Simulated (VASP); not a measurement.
Write the native input for VASP 6.6.1 that does the following.

```yaml
Task: relaxation of cell and atoms
Functional: PBE
Potentials_or_basis: VASP PAW PBE potentials, release 64 (Si)
Cutoff: 500 eV
k_mesh: 22 × 22 × 22
Occupations: gaussian, width 0.1 eV
Spin: no spin polarisation
Dipole_correction: no
Further_INCAR_settings: ALGO = Normal; EDIFF = 1e-07; IBRION = 2; EDIFFG = -0.01; NSW = 100; ISIF = 3
```

The structure of Si lies in POSCAR:

```
Si
1.0
    2.4960373019      0.0000000000      0.0000000000
    0.0000000000      2.4960373019      0.0000000000
    0.0000000000      0.0000000000      2.5830786794
Si
1
Direct
    0.0000000000      0.0000000000      0.5000000000
```

The cell was generated, and may not be a known phase.

These files were run (other wordings do the same):

INCAR

```
PREC = Accurate
ENCUT = 500
EDIFF = 1E-7
ISMEAR = 0
SIGMA = 0.1
LREAL = False
LASPH = True
NELM = 120
ALGO = Normal
ISIF = 3
LWAVE = False
LCHARG = False
GGA = PE
IBRION = 2
NSW = 100
EDIFFG = -0.01
GGA_COMPAT = False
NELMIN = 4
```

KPOINTS

```
Automatic mesh
0
Gamma
  22 22 22
```

Potentials or basis: VASP PAW PBE potentials, release 64 (Si).

Launch:

```console
$ cat potpaw_PBE.64/Si/POTCAR > POTCAR
$ mpirun -np 1 vasp_std > vasp.out
```

Results of the run:

The relaxed volume is 16.23 Å³/atom and the relaxed cell is a = 2.531 Å, b = 2.531 Å, c = 2.533 Å, α = 90.00°, β = 90.00°, γ = 90.00°. The space group after relaxing (to 0.1 Å) is Pm-3m (No. 221) and the energy gained by relaxing is 4.6 meV/atom. The ionic steps are 6. The pressure after relaxing is 0.0 GPa and the band gap on the k mesh is zero (bands 2 and 3 overlap by 10.30 eV).

Run time: 2.3 min on 1 thread of Intel Xeon 8481C, with other jobs on the host, peak memory 0.18 GiB.
